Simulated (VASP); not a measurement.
# InP (F-43m) in VASP: a series of runs

The runs below take InP through single point, with r2SCAN, PBE.

All numbers are computed with VASP 6.6.1; they aren't measurements. Logs are shortened: lines on timing, memory, paths and dates and some standing lists are left out, and cuts for length are marked.

**1. The cell of the first run**

Symmetry: F-43m, No. 216, cubic system. Conventional cell: a = 5.908 Å, b = 5.908 Å, c = 5.908 Å, α = 90.00°, β = 90.00°, γ = 90.00°. In (site symmetry -43m) has 4 P at 2.56 Å within 3.4 Å. Within 3.4 Å of P (site symmetry -43m) lie 4 In at 2.56 Å.

**2. Single point, r2SCAN**

POSCAR

```
InP
1.0
    0.0000000000      2.9541317352      2.9541317352
    2.9541317352      0.0000000000      2.9541317352
    2.9541317352      2.9541317352      0.0000000000
In P
1 1
Direct
    0.0000000000      0.0000000000      0.0000000000
    0.7499999999      0.7499999999      0.7499999999
```

INCAR.step1

```
ALGO = Normal ; EDIFF = 1E-5
ENCUT = 550 ; GGA = PE
GGA_COMPAT = F ; ISMEAR = -1
LASPH = T ; LCHARG = F
LREAL = F ; LWAVE = T
NBANDS = 16 ; NELM = 120
PREC = Accurate ; SIGMA = 0.01
```

INCAR.step2

```
ALGO = Normal ; EDIFF = 1E-6
ENCUT = 550 ; GGA_COMPAT = F
ISIF = 2 ; ISMEAR = -1
ISTART = 1 ; LASPH = T
LCHARG = T ; LELF = T
LMIXTAU = T ; LREAL = F
LVHAR = T ; LWAVE = F
METAGGA = R2SCAN ; NBANDS = 16
NELM = 120 ; PREC = Accurate
SIGMA = 0.01
```

KPOINTS

```
k-points
0
Gamma
  8 8 8
```

Potentials or basis: VASP PAW PBE potentials, release 64 (In_d, P).

Started as:

```console
> cat potpaw_PBE.64/In_d/POTCAR potpaw_PBE.64/P/POTCAR > POTCAR
> cp INCAR.step1 INCAR
> mpirun -np 1 vasp_std > vasp.out
> cp INCAR.step2 INCAR
> mpirun -np 1 vasp_std > vasp.out
```

OUTCAR:

```text
EDIFF = 1E-6
   ENCUT = 550
   ISIF = 2
   ISMEAR = -1
   ISTART = 1
   LASPH = T
   LREAL = F
   METAGGA = R2SCAN
   NELM = 120
   PREC = Accurate

 ion  position               nearest neighbor table
   1  0.000  0.000  0.000-   2 2.56   2 2.56   2 2.56   2 2.56
   2  0.750  0.750  0.750-   1 2.56   1 2.56   1 2.56   1 2.56

  LATTYP: Found a face centered cubic cell.
 ALAT       =     5.9082634704

  Lattice vectors:

 A1 = (   0.0000000000,   2.9541317352,   2.9541317352)
 A2 = (   2.9541317352,   0.0000000000,   2.9541317352)
 A3 = (   2.9541317352,   2.9541317352,   0.0000000000)

Analysis of symmetry for initial positions (statically):
=====================================================================
 Subroutine PRICEL returns:
 Original cell was already a primitive cell.

 Routine SETGRP: Setting up the symmetry group for a
 face centered cubic supercell.

 Subroutine GETGRP returns: Found 24 space group operations
 (whereof 24 operations were pure point group operations)
 out of a pool of 48 trial point group operations.

The static configuration has the point symmetry T_d .

Analysis of symmetry for dynamics (positions and initial velocities):
=====================================================================
 Subroutine PRICEL returns:
 Original cell was already a primitive cell.

 Routine SETGRP: Setting up the symmetry group for a
 face centered cubic supercell.

 Subroutine GETGRP returns: Found 24 space group operations
 (whereof 24 operations were pure point group operations)
 out of a pool of 48 trial point group operations.

The dynamic configuration has the point symmetry T_d .

 Subroutine INISYM returns: Found 24 space group operations
 (whereof 24 operations are pure point group operations),
 and found     1 'primitive' translations

----------------------------------------------------------------------------------------

                                     Primitive cell

  volume of cell :      51.5608

  direct lattice vectors                    reciprocal lattice vectors
     0.000000000  2.954131735  2.954131735    -0.169254470  0.169254470  0.169254470
     2.954131735  0.000000000  2.954131735     0.169254470 -0.169254470  0.169254470
     2.954131735  2.954131735  0.000000000     0.169254470  0.169254470 -0.169254470

  length of vectors
     4.177773165  4.177773165  4.177773165     0.293157341  0.293157341  0.293157341

[... 78 lines left out ...]
   ENCUT  =  550.0 eV  40.42 Ry    6.36 a.u.   7.99  7.99  7.99*2*pi/ulx,y,z
   NELM   =    120;   NELMIN=  2; NELMDL=  0     # of ELM steps
   EDIFF  = 0.1E-05   stopping-criterion for ELM
   LREAL  =      F    real-space projection
   EDIFFG = 0.1E-04   stopping-criterion for IOM
   NSW    =      0    number of steps for IOM
   IBRION =     -1    ionic relax: 0-MD 1-quasi-New 2-CG
   NFREE  =      0    steps in history (QN), initial steepest desc. (CG)
   ISIF   =      2    stress and relaxation
   ISYM   =      2    0-nonsym 1-usesym 2-fastsym
   POTIM  = 0.5000    time-step for ionic-motion
   TEBEG  =    0.0;   TEEND  =   0.0 temperature during run
   PSTRESS=    0.0 pullay stress
   NELECT =      18.0000    total number of electrons
   NUPDOWN=      -1.0000    fix difference up-down
   EMIN   =  10.00;   EMAX   =-10.00  energy-range for DOS
   EFERMI =   0.00;   METHOD = LEGACY
   ISMEAR =    -1;   SIGMA  =   0.01  broadening in eV -4-tet -1-fermi 0-gaus
   EFERMI_NEDOS =   21; number of points for ismear=-14 and -15
   IALGO  =     38    algorithm
   IMIX   =      4    mixing-type and parameters
     AMIX     =   0.40;   BMIX     =  1.00
     AMIX_MAG =   1.60;   BMIX_MAG =  1.00
  volume/ion in A,a.u.               =      25.78       173.97
  Fermi-wavevector in a.u.,A,eV,Ry     =   1.152725  2.178335 18.079089  1.328776
  Thomas-Fermi vector in A             =   2.289374
   LORBIT       =      0    0 simple, 1 ext, 2 COOP (PROOUT), +10 PAW based schemes
   METAGGA = R2SCAN    functional components
   LHFCALC =     F    Hartree Fock is set to
   AEXX    =    0.0000 exact exchange contribution
   IVDW    =     0    specifies the selected vdW correction
   LEPSILON=     F    determine dielectric tensor
   LRPA    =     F    only Hartree local field effects (RPA)
 non-spin polarized calculation
  energy-cutoff  :      550.00
  volume of cell :       51.56
 maximum number of plane-waves:      1540
   NGX = 15   NGY = 15   NGZ = 15

 number of electron      18.0000009 magnetization

 Free energy of the ion-electron system (eV)
  ---------------------------------------------------
  ext. energy  EPLUGINS =         0.00000000
  ---------------------------------------------------
  free energy    TOTEN  =       -32.29769298 eV

  energy without entropy =      -32.29769298  energy(sigma->0) =      -32.29769298

 E-fermi :   4.9368     XC(G=0):  -9.7689

 val. band max:        4.7502220617   @ k =   0.0000   0.0000   0.0000
 cond. band min:       5.7782239018   @ k =   0.0000   0.0000   0.0000
 fundamental gap:      1.0280018401
 Fermi energy:         4.9368350553

 k-point     1 :       0.0000    0.0000    0.0000
  band No.  band energies     occupation
      1      -9.8608      2.00000
      2      -9.8608      2.00000
      3      -9.8608      2.00000
      4      -9.6944      2.00000
      5      -9.6944      2.00000
      6      -7.0825      2.00000
[... 433 lines left out ...]
      3      -9.7914      2.00000
      4      -9.7000      2.00000
      5      -9.6820      2.00000
      6      -5.0412      2.00000
[... 8 lines left out ...]
     15      15.9733      0.00000
     16      16.6284      0.00000

 [... further k-points ...]

------------------------ aborting loop because EDIFF is reached ----------------------------------------

  FORCE on cell =-STRESS in cart. coord.  units (eV):
  Direction    XX          YY          ZZ          XY          YZ          ZX
  --------------------------------------------------------------------------------------
  -------------------------------------------------------------------------------------
  Total       -0.0459725     -0.0459725     -0.0459725      0.0000000      0.0000000     -0.0000000
  in kB       -1.4285292     -1.4285292     -1.4285292      0.0000000      0.0000000     -0.0000000
  external PRESSURE =      -1.4285292 kB  Pullay stress =       0.0000000 kB

 VOLUME and BASIS-vectors are now :
 -----------------------------------------------------------------------------
  energy-cutoff  :      550.00
  volume of cell :       51.56
      direct lattice vectors                 reciprocal lattice vectors
     0.000000000  2.954131735  2.954131735    -0.169254470  0.169254470  0.169254470
     2.954131735  0.000000000  2.954131735     0.169254470 -0.169254470  0.169254470
     2.954131735  2.954131735  0.000000000     0.169254470  0.169254470 -0.169254470

 POSITION                                       TOTAL-FORCE (eV/Angst)
 -----------------------------------------------------------------------------------
      0.00000      0.00000      0.00000        -0.000000     -0.000000      0.000000
      4.43120      4.43120      4.43120         0.000000      0.000000     -0.000000
 -----------------------------------------------------------------------------------
    total drift:                                0.000000      0.000000      0.000000

  FREE ENERGIE OF THE ION-ELECTRON SYSTEM (eV)
  ---------------------------------------------------
  free  energy   TOTEN  =       -32.2976929823 eV

  energy  without entropy=      -32.2976929823  energy(sigma->0) =      -32.29769298
```

Wall time 78 s (1 thread of Intel Xeon 8481C, shared host); peak memory 0.19 GiB.

Results:

- Free energy: -32.2977 eV
- Pressure: -0.1 GPa
- Band gap on the k mesh: 1.03 eV

Levels at points of the mesh, in eV from the valence-band top:
| k point | band 5 | band 6 | band 7 | band 8 | band 9 | band 10 | band 11 | band 12 | band 13 | band 14 |
| --- | --- | --- | --- | --- | --- | --- | --- | --- | --- | --- |
| (0.00, 0.00, 0.00) | -14.44 | -11.83 | 0.00 | 0.00 | 0.00 | 1.03 | 4.44 | 4.44 | 4.44 | 9.00 |
| (0.50, 0.00, 0.00) | -14.43 | -10.11 | -5.75 | -0.97 | -0.97 | 1.80 | 5.16 | 5.16 | 7.50 | 9.97 |
| (0.50, 0.50, 0.00) | -14.41 | -9.46 | -5.77 | -2.33 | -2.33 | 2.05 | 2.55 | 9.72 | 10.15 | 10.15 |

Caveat: the PAW data sets were made with another functional, which shifts forces and pressure a little; spin-orbit coupling is left out, which moves the levels of the heavy elements.

**3. Single point, PBE**

INCAR

```
PREC     = Accurate       # precision mode
ENCUT    = 500            # plane-wave cutoff, eV
EDIFF    = 1E-6           # SCF threshold, eV
ISMEAR   = -1             # smearing method
SIGMA    = 0.01           # smearing width, eV
LREAL    = False          # projectors in reciprocal space
LASPH    = True           # aspherical terms in the spheres
NELM     = 120            # most SCF steps
ALGO     = Normal         # electronic algorithm
ISIF     = 2              # what is computed and relaxed
LWAVE    = False          # write WAVECAR
LCHARG   = False          # write CHGCAR
GGA      = PE             # functional
NBANDS   = 16             # bands
GGA_COMPAT= False
```

KPOINTS

```
Automatic mesh
0
Gamma
  8 8 8
```

POSCAR is that of step 2.

Potentials or basis: VASP PAW PBE potentials, release 64 (In_d, P).

Started as:

```console
> cat potpaw_PBE.64/In_d/POTCAR potpaw_PBE.64/P/POTCAR > POTCAR
> mpirun -np 1 vasp_std > vasp.out
```

It took 12 s on 1 thread of Intel Xeon 8481C, shared host; peak memory 0.18 GiB.

The run converged. Its results:

- Free energy: -8.3996 eV
- Pressure: 1.6 GPa
- Band gap on the k mesh: 0.58 eV

Levels at points of the mesh, in eV from the valence-band top:
| k point | band 6 | band 7 | band 8 | band 9 | band 10 | band 11 | band 12 | band 13 |
| --- | --- | --- | --- | --- | --- | --- | --- | --- |
| (0.00, 0.00, 0.00) | -11.35 | 0.00 | 0.00 | 0.00 | 0.58 | 4.09 | 4.09 | 4.09 |
| (0.50, 0.00, 0.00) | -9.71 | -5.60 | -0.94 | -0.94 | 1.44 | 4.81 | 4.81 | 7.05 |
| (0.50, 0.50, 0.00) | -9.08 | -5.65 | -2.24 | -2.24 | 1.80 | 2.27 | 9.06 | 9.43 |

Caveat: semilocal functionals underestimate gaps, and a narrow one can read as zero; spin-orbit coupling is left out, which moves the levels of the heavy elements.
